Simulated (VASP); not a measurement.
# SrTiO3 (Pm-3m) in VASP: vibrations by perturbation theory with PBEsol

Aim: the vibrations by perturbation theory of SrTiO3 with PBEsol.

Everything below comes from runs of VASP 6.6.1. Logs are shortened: lines on timing, memory, paths and dates and some standing lists are left out, and cuts for length are marked.

## (1) The cell of the first run

Symmetry: Pm-3m, No. 221, cubic system. Conventional cell: a = 3.891 Å, b = 3.891 Å, c = 3.891 Å, α = 90.00°, β = 90.00°, γ = 90.00°. Within 3.6 Å of Sr (site symmetry m-3m) lie 12 O at 2.75 Å and 8 Ti at 3.37 Å. Within 2.6 Å of Ti (site symmetry m-3m) lie 6 O at 1.95 Å. Within 2.6 Å of O (site symmetry 4/mmm) lie 2 Ti at 1.95 Å.

## (2) Vibrations by perturbation theory, PBEsol

Input file INCAR:

```
SYSTEM = SrTiO3
PREC = Accurate ; ENCUT = 600
EDIFF = 1E-8 ; ISMEAR = 0
SIGMA = 0.01 ; LREAL = .False.
LASPH = .True. ; NELM = 120
ALGO = Normal ; ISIF = 2
LWAVE = .False. ; LCHARG = .True.
GGA = PS ; IBRION = 8
NSW = 1 ; LEPSILON = .True.
GGA_COMPAT = .False.
```

Input file KPOINTS:

```
Automatic mesh
0
Gamma
  6 6 6
  0 0 0
```

Input file POSCAR:

```
SrTiO3
1.0
    3.8911418677      0.0000000000      0.0000000000
    0.0000000000      3.8911418677      0.0000000000
    0.0000000000      0.0000000000      3.8911418677
Sr Ti O
1 1 3
Direct
    0.0000000000      0.0000000000      0.0000000000
    0.5000000000      0.5000000000      0.5000000000
    0.5000000000      0.0000000000      0.5000000000
    0.5000000000      0.5000000000      0.0000000000
    0.0000000000      0.5000000000      0.5000000000
```

Potentials or basis: VASP PAW PBE potentials, release 64 (Sr_sv, Ti_sv, O).

Launch:

```sh
cat potpaw_PBE.64/Sr_sv/POTCAR potpaw_PBE.64/Ti_sv/POTCAR potpaw_PBE.64/O/POTCAR > POTCAR
mpirun -np 1 vasp_std > vasp.out
```

OUTCAR:

```text
SYSTEM = SrTiO3
   PREC = Accurate
   ENCUT = 600
   EDIFF = 1E-8
   ISMEAR = 0
   LREAL = .False.
   LASPH = .True.
   NELM = 120
   ISIF = 2
   GGA = PS
   IBRION = 8
   NSW = 1
   LEPSILON = .True.

 ion  position               nearest neighbor table
   1  0.000  0.000  0.000-   3 2.75   4 2.75   5 2.75   3 2.75   5 2.75   4 2.75   5 2.75   5 2.75
                             3 2.75   4 2.75   3 2.75   4 2.75   2 3.37   2 3.37   2 3.37   2 3.37
   2  0.500  0.500  0.500-   3 1.95   4 1.95   5 1.95   4 1.95   3 1.95   5 1.95   1 3.37   1 3.37
                             1 3.37   1 3.37   1 3.37   1 3.37   1 3.37   1 3.37
   3  0.500  0.000  0.500-   2 1.95   2 1.95   1 2.75   1 2.75   1 2.75   1 2.75
   4  0.500  0.500  0.000-   2 1.95   2 1.95   1 2.75   1 2.75   1 2.75   1 2.75
   5  0.000  0.500  0.500-   2 1.95   2 1.95   1 2.75   1 2.75   1 2.75   1 2.75

  LATTYP: Found a simple cubic cell.
 ALAT       =     3.8911418677

  Lattice vectors:

 A1 = (   3.8911418677,   0.0000000000,   0.0000000000)
 A2 = (   0.0000000000,   3.8911418677,   0.0000000000)
 A3 = (   0.0000000000,   0.0000000000,   3.8911418677)

Analysis of symmetry for initial positions (statically):
=====================================================================
 Subroutine PRICEL returns:
 Original cell was already a primitive cell.

 Routine SETGRP: Setting up the symmetry group for a
 simple cubic supercell.

 Subroutine GETGRP returns: Found 48 space group operations
 (whereof 48 operations were pure point group operations)
 out of a pool of 48 trial point group operations.

The static configuration has the point symmetry O_h .

Analysis of symmetry for dynamics (positions and initial velocities):
=====================================================================
 Subroutine PRICEL returns:
 Original cell was already a primitive cell.

 Routine SETGRP: Setting up the symmetry group for a
 simple cubic supercell.

 Subroutine GETGRP returns: Found 48 space group operations
 (whereof 48 operations were pure point group operations)
 out of a pool of 48 trial point group operations.

The dynamic configuration has the point symmetry O_h .

 Subroutine INISYM returns: Found 48 space group operations
 (whereof 48 operations are pure point group operations),
 and found     1 'primitive' translations

----------------------------------------------------------------------------------------

                                     Primitive cell

  volume of cell :      58.9157

  direct lattice vectors                    reciprocal lattice vectors
     3.891141868  0.000000000  0.000000000     0.256993971  0.000000000  0.000000000
     0.000000000  3.891141868  0.000000000     0.000000000  0.256993971  0.000000000
     0.000000000  0.000000000  3.891141868     0.000000000  0.000000000  0.256993971

  length of vectors
     3.891141868  3.891141868  3.891141868     0.256993971  0.256993971  0.256993971

  position of ions in fractional coordinates (direct lattice)
     0.000000000  0.000000000  0.000000000
     0.500000000  0.500000000  0.500000000
[... 755 lines left out ...]
 -----------------------------------------------------------------------------
    -0.00551  0.00000  0.00000
     0.00000  0.00569  0.00000
     0.00000 -0.00000 -0.00551

 MACROSCOPIC STATIC DIELECTRIC TENSOR (including local field effects in DFT)
 ------------------------------------------------------
           6.414673    -0.000000    -0.000000
          -0.000000     6.414673    -0.000000
          -0.000000     0.000000     6.414673
 ------------------------------------------------------

 PIEZOELECTRIC TENSOR (including local field effects)  for field in x, y, z        (e  Angst)
          XX          YY          ZZ          XY          YZ          ZX
  --------------------------------------------------------------------------------
  x     0.00000     0.00000     0.00000     0.00000     0.00000     0.00000
  y     0.00000     0.00000     0.00000     0.00000     0.00000     0.00000
  z     0.00000     0.00000     0.00000     0.00000     0.00000     0.00000

 PIEZOELECTRIC TENSOR (including local field effects)  for field in x, y, z        (C/m^2)
          XX          YY          ZZ          XY          YZ          ZX
  --------------------------------------------------------------------------------
  x     0.00000     0.00000     0.00000     0.00000     0.00000     0.00000
  y     0.00000     0.00000     0.00000     0.00000     0.00000     0.00000
  z     0.00000     0.00000     0.00000     0.00000     0.00000     0.00000

 BORN EFFECTIVE CHARGES (including local field effects) (in |e|, cummulative output)
 ---------------------------------------------------------------------------------
 ion    1
    1     2.56330    -0.00000     0.00000
    2     0.00000     2.56330     0.00000
    3     0.00000    -0.00000     2.56330
 ion    2
    1     7.40160     0.00000     0.00000
    2     0.00000     7.40160     0.00000
    3     0.00000     0.00000     7.40160
 ion    3
    1    -2.05273     0.00000    -0.00000
    2    -0.00000    -5.85944    -0.00000
    3    -0.00000    -0.00000    -2.05273
 ion    4
    1    -2.05273     0.00000    -0.00000
    2    -0.00000    -2.05273     0.00000
    3    -0.00000     0.00000    -5.85944
 ion    5
    1    -5.85944     0.00000     0.00000
    2     0.00000    -2.05273    -0.00000
    3     0.00000     0.00000    -2.05273

 INTERNAL STRAIN TENSOR FOR ION    5 for displacements in x,y,z  (eV/Angst):
          X           Y           Z          XY          YZ          ZX
  --------------------------------------------------------------------------------
  x     0.00000     0.00000     0.00000     0.00000     0.00000     0.00000
  y     0.00000     0.00000     0.00000     0.00000     0.00000     0.00000
  z     0.00000     0.00000     0.00000     0.00000     0.00000     0.00000

 SECOND DERIVATIVES (NOT SYMMETRIZED)
 ------------------------------------
               1X          1Y          1Z          2X          2Y          2Z          3X          3Y          3Z          4X          4Y          4Z          5X          5Y          5Z
  1X    -3.688669   -0.000000   -0.000000    3.013811   -0.000000    0.000000   -0.254753    0.000000   -0.000000   -0.254753    0.000000    0.000000    1.184365   -0.000000    0.000000
  1Y    -0.000000   -3.688669   -0.000000   -0.000000    3.013811    0.000000   -0.000000    1.184365    0.000000    0.000000   -0.254753    0.000000    0.000000   -0.254753    0.000000
  1Z    -0.000000   -0.000000   -3.688669   -0.000000   -0.000000    3.013811   -0.000000    0.000000   -0.254753    0.000000    0.000000    1.184365    0.000000   -0.000000   -0.254753
  2X     3.009232    0.000000   -0.000000   -2.180018    0.000000    0.000000   -0.336155   -0.000000   -0.000000   -0.336155    0.000000    0.000000   -0.156904    0.000000   -0.000000
  2Y    -0.000000    3.009232   -0.000000    0.000000   -2.180018    0.000000    0.000000   -0.156904   -0.000000    0.000000   -0.336155    0.000000   -0.000000   -0.336155   -0.000000
  2Z     0.000000   -0.000000    3.009232    0.000000    0.000000   -2.180018    0.000000    0.000000   -0.336155   -0.000000   -0.000000   -0.156904   -0.000000   -0.000000   -0.336155
  3X    -0.266376    0.000000    0.000000   -0.367825    0.000000    0.000000   -3.937641    0.000000    0.000000   -0.915634    0.000000    0.000000    5.487476    0.000000    0.000000
  3Y     0.000000    1.176713   -0.000000   -0.000000   -0.224386   -0.000000    0.000000  -11.935434    0.000000   -0.000000    5.491554   -0.000000    0.000000    5.491554   -0.000000
  3Z     0.000000    0.000000   -0.266376    0.000000    0.000000   -0.367825    0.000000    0.000000   -3.937641    0.000000    0.000000    5.487476    0.000000    0.000000   -0.915634
  4X    -0.266376    0.000000    0.000000   -0.367825    0.000000    0.000000   -0.915634    0.000000    0.000000   -3.937641    0.000000    0.000000    5.487476    0.000000    0.000000
  4Y     0.000000   -0.266376    0.000000    0.000000   -0.367825    0.000000    0.000000    5.487476    0.000000    0.000000   -3.937641    0.000000    0.000000   -0.915634    0.000000
  4Z     0.000000   -0.000000    1.176713   -0.000000   -0.000000   -0.224386    0.000000    0.000000    5.491554   -0.000000   -0.000000  -11.935434   -0.000000   -0.000000    5.491554
  5X     1.176713    0.000000   -0.000000   -0.224386   -0.000000   -0.000000    5.491554    0.000000   -0.000000    5.491554   -0.000000   -0.000000  -11.935434    0.000000    0.000000
  5Y     0.000000   -0.266376    0.000000    0.000000   -0.367825    0.000000    0.000000    5.487476    0.000000    0.000000   -0.915634    0.000000    0.000000   -3.937641    0.000000
  5Z     0.000000    0.000000   -0.266376    0.000000    0.000000   -0.367825    0.000000    0.000000   -0.915634    0.000000    0.000000    5.487476    0.000000    0.000000   -3.937641

 Eigenvectors and eigenvalues of the dynamical matrix
 ----------------------------------------------------

   1 f  =   16.087503 THz   101.080761 2PiTHz  536.621328 cm-1    66.532535 meV
             X         Y         Z           dx          dy          dz
      0.000000  0.000000  0.000000    -0.028599   -0.012448   -0.000000
      1.945571  1.945571  1.945571    -0.002241   -0.000976   -0.000000
      1.945571  0.000000  1.945571    -0.350363    0.335576    0.000000
      1.945571  1.945571  0.000000    -0.350363   -0.152502    0.000000
      0.000000  1.945571  1.945571     0.770966   -0.152502   -0.000000
[... 105 lines left out ...]
  15 f/i=    1.969082 THz    12.372104 2PiTHz   65.681491 cm-1     8.143463 meV
             X         Y         Z           dx          dy          dz
      0.000000  0.000000  0.000000     0.212986    0.065846   -0.012921
      1.945571  1.945571  1.945571     0.416952    0.128903   -0.025295
      1.945571  0.000000  1.945571    -0.497205   -0.136892    0.030163
      1.945571  1.945571  0.000000    -0.497205   -0.153714    0.026862
      0.000000  1.945571  1.945571    -0.442794   -0.153714    0.030163

--------------------------------------------------------------------------------------------------------

 MACROSCOPIC STATIC DIELECTRIC TENSOR IONIC CONTRIBUTION
 ------------------------------------------------------
         649.354937     0.000000    -0.000000
           0.000000   649.354937     0.000000
          -0.000000     0.000000   649.354937
 ------------------------------------------------------

 ELASTIC MODULI CONTR FROM IONIC RELAXATION (kBar)
 Direction    XX          YY          ZZ          XY          YZ          ZX
 --------------------------------------------------------------------------------
 XX           0.0000      0.0000      0.0000      0.0000      0.0000      0.0000
 YY           0.0000      0.0000      0.0000      0.0000      0.0000      0.0000
 ZZ           0.0000      0.0000      0.0000      0.0000      0.0000      0.0000
 XY           0.0000      0.0000      0.0000      0.0000      0.0000      0.0000
 YZ           0.0000      0.0000      0.0000      0.0000      0.0000      0.0000
 ZX           0.0000      0.0000      0.0000      0.0000      0.0000      0.0000
 --------------------------------------------------------------------------------

 PIEZOELECTRIC TENSOR IONIC CONTR  for field in x, y, z        (C/m^2)
          XX          YY          ZZ          XY          YZ          ZX
  --------------------------------------------------------------------------------
  x     0.00000     0.00000     0.00000     0.00000     0.00000     0.00000
  y     0.00000     0.00000     0.00000     0.00000     0.00000     0.00000
  z     0.00000     0.00000     0.00000     0.00000     0.00000     0.00000
```

It took 42 min on 1 thread of Oxide Virtual Turin-like, shared host; peak memory 0.47 GiB.

Results:

| Property | Result |
| --- | --- |
| Electronic dielectric tensor (diagonal) | 6.41 |
| Born charges (mean of the diagonal) | Sr +2.56; Ti +7.40; O -3.32 e |
| Highest phonon frequency at Γ, LO-TO splitting left out | 537 cm⁻¹ |
| Most unstable mode | 66i cm⁻¹ |

Phonon frequencies in cm⁻¹ (negative: imaginary):
| q point | frequencies |
| --- | --- |
| (0.000, 0.000, 0.000) | -66 -66 -66 4 4 4 160 160 160 227 227 227 537 537 537 |

Electronic dielectric tensor:
```
6.41 0.00 0.00
0.00 6.41 0.00
0.00 0.00 6.41
```

Born effective charge tensors (e):
atom 1, Sr
```
2.56 0.00 0.00
0.00 2.56 0.00
0.00 0.00 2.56
```
atom 2, Ti
```
7.40 0.00 0.00
0.00 7.40 0.00
0.00 0.00 7.40
```
atom 3, O
```
-2.05  0.00  0.00
 0.00 -5.86  0.00
 0.00  0.00 -2.05
```
atom 4, O
```
-2.05  0.00  0.00
 0.00 -2.05  0.00
 0.00  0.00 -5.86
```
atom 5, O
```
-5.86  0.00  0.00
 0.00 -2.05  0.00
 0.00  0.00 -2.05
```

Caveat: some modes are imaginary.
